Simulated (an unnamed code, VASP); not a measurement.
# Two plane-wave programs on TaGePd

```xyz
9
Lattice="3.3692 5.8356 0.0000 -3.3692 5.8356 0.0000 0.0000 0.0000 3.6306" Properties=species:S:1:pos:R:3 pbc="T T T"
Ge   -0.0003    3.8906    0.0000
Ge    0.0003    7.7806    0.0000
Ge    0.0000    0.0000    1.8153
Pd   -1.6246    5.8356    0.0000
Pd    2.4969    4.3248    0.0000
Pd   -0.8723    1.5108    0.0000
Ta    0.6159    5.8356    1.8153
Ta    1.3767    2.3844    1.8153
Ta   -1.9925    3.4512    1.8153
```

Alike in both runs: task single point; functional PBE; k mesh 6 × 6 × 9; no spin polarisation.

```csv
,VASP,unnamed code
version,VASP 6.6.1,unnamed code
potentials or method,"VASP PAW PBE potentials, release 64 (Ge_d, Pd, Ta_pv), cutoff 500 eV",PAW plane waves
occupations,"fermi-dirac, width 0.1 eV",fermi-dirac
valence electrons in the cell,105,135
```

|  | VASP | unnamed code | unnamed code less VASP |
| --- | --- | --- | --- |
| pressure (GPa) | 2.9 | 2.7 | -0.15 |
| traceless stress, the component that is largest in VASP (GPa) | 5.09 | 5.09 | +0.001 |
| rms of the force components (eV/Å) | 0.079 | 0.079 | -0.0001 |

Atom by atom the forces differ by 0.002 eV/Å (rms over components). VASP's potentials hold 105 valence electrons a cell and the unnamed code's 135, so a difference there can come from the potentials and not from the codes. The unnamed code's warnings: structure snapped to symmetry.

Neither program's run includes spin-orbit coupling.
